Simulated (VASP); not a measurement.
A run of VASP 6.6.1 is set up as follows.

File INCAR:

```
SYSTEM = HfPdSe4
PREC = Accurate
ENCUT = 500
EDIFF = 1E-6
ISMEAR = 0
SIGMA = 0.02
LREAL = .FALSE.
LASPH = .TRUE.
NELM = 120
ALGO = Normal
ISIF = 2
LWAVE = .FALSE.
LCHARG = .FALSE.
GGA = PE
NBANDS = 31
GGA_COMPAT = .FALSE.
```

Contents of KPOINTS:

```
regular mesh
0
G
  12 12 4
  0 0 0
```

POSCAR

```
HfPdSe4
1.0
    3.7552773393      0.0000000000      0.0000000000
   -1.8776386696      3.2521655741      0.0000000000
    0.0000000000      0.0000000000     13.4302472597
Hf Pd Se
1 1 4
Direct
    0.0000000000      0.0000000000      0.0000000000
    0.0000000000      0.0000000000      0.5000000000
    0.6666666667      0.3333333333      0.8821189646
    0.6666666667      0.3333333333      0.4032912749
    0.3333333333      0.6666666667      0.5967087251
    0.3333333333      0.6666666667      0.1178810354
```

Potentials or basis: VASP PAW PBE potentials, release 64 (Hf_pv, Pd, Se).

The run is started by

```console
$ cat potpaw_PBE.64/Hf_pv/POTCAR potpaw_PBE.64/Pd/POTCAR potpaw_PBE.64/Se/POTCAR > POTCAR
$ mpirun -np 1 vasp_std > vasp.out
```

Problem. Estimate the band gap on the k mesh.

Solution. 0.57 eV (least direct gap 0.96 eV).

Problem. Predict the pressure.

Solution. -0.1 GPa.

Problem. What does it give for the largest force?

Solution. 0.036 eV/Å.

Forces on the atoms (eV/Å):
```
Hf   0.000  0.000  0.000
Pd   0.000  0.000  0.000
Se   0.000  0.000  0.036
Se   0.000  0.000  0.001
Se   0.000  0.000 -0.001
Se   0.000  0.000 -0.036
```

Caveat: spin-orbit coupling is left out, which moves the levels of the heavy elements; this functional lacks dispersion, which binds layers or chains, so the pressure and a relaxed spacing across them are unreliable. A k mesh can miss the band edges.

Run time: the PBE single point behind this (6 atoms in its input) needed 8.1 min of wall time on one MPI rank of virtual AMD Turin. The host was shared, so the time is rough.
